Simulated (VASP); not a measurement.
The system is In3PN2.

```
CELL_PARAMETERS angstrom
4.03841 0.00000 0.00000
-2.01920 3.49736 0.00000
0.00000 0.00000 7.09141
ATOMIC_POSITIONS crystal
In 0.66667 0.33333 0.85048
In 0.33333 0.66667 0.14952
In 0.00000 0.00000 0.00000
P 0.00000 0.00000 0.50000
N 0.66667 0.33333 0.18576
N 0.33333 0.66667 0.81424
```

The cell was generated, and may not be a known phase.

```yaml
Program: VASP 6.6.1
Task: relaxation of cell and atoms
Functional: PBE
Potentials_or_basis: VASP PAW PBE potentials, release 64 (In_d, P, N)
Cutoff: 600 eV
k_mesh: 3 × 3 × 2
Occupations: gaussian, width 0.15 eV
Spin: no spin polarisation
```

At the start: pressure 24.3 GPa; volume 16.69 Å³/atom.

Where does the relaxation end?

Over 25 steps the energy falls by 1337.5 meV/atom and the volume is 15.84 Å³/atom (-5.1 %); space group P-3m1 (No. 164, to 0.1 Å) before and after.

Step by step:
```
step  energy change (eV)  largest force (eV/Å)  pressure (GPa)  volume (Å³)
   1              0.0000                5.7971           24.29       100.16
   2             -1.9136                0.8821          -10.01       141.39
   3             -2.4563                1.9368           -4.28       124.53
   4             -2.4564                1.9831           -3.99       124.01
   5             -3.1454                1.9355           -3.62       119.30
   6             -4.9846                2.0155           -1.63       105.77
   7             -4.8042                3.7695           32.07        81.33
   8             -5.9723                1.9385            0.06        99.01
   9             -6.6810                0.4928            8.11        89.93
  10             -6.9245                1.3256            5.07        92.63
  11             -6.9311                1.2349            5.26        92.31
  12             -7.2942                0.9606           -0.79        96.85
  13             -7.4490                0.5072           -8.80       105.90
  14             -7.4776                0.6163           -6.95       103.25
  15             -7.7396                0.5234           -6.13       101.73
  16             -7.9353                0.3134           -4.16        99.54
  17             -7.9531                0.2815           -3.08        98.61
  18             -7.9529                0.2652           -3.24        98.75
  19             -7.9968                0.3238           -0.80        96.22
  20             -8.0019                0.3446            0.41        95.10
  21             -8.0110                0.2438            0.29        95.07
  22             -8.0222                0.1242            0.01        94.97
  23             -8.0222                0.1267            0.02        94.98
  24             -8.0239                0.0839            0.03        95.00
  25             -8.0251                0.0059            0.05        95.05
```

Final structure:
```
In P N
1.0
     3.52271    0.00000    0.00000
    -1.76136    3.05076    0.00000
     0.00000    0.00000    8.84454
In P N
3 1 2
Direct
  0.66667 0.33333 0.70467
  0.33333 0.66667 0.29533
  0.00000 0.00000 0.00000
  0.00000 0.00000 0.50000
  0.66667 0.33333 0.15202
  0.33333 0.66667 0.84798
```

Caveat: the k points lie up to 0.69 Å⁻¹ apart in the final cell, too coarse for converged energies and pressures of a metal; a cell axis changed by over 15 % at a fixed basis, so the end point is rough.

Cost: the PBE cell relaxation behind this (6 atoms in its input) took 25 min on one MPI rank of Intel Xeon 8481C. The command was `mpirun -np 1 vasp_std > vasp.out`. The host was shared with other jobs, which can slow a run.
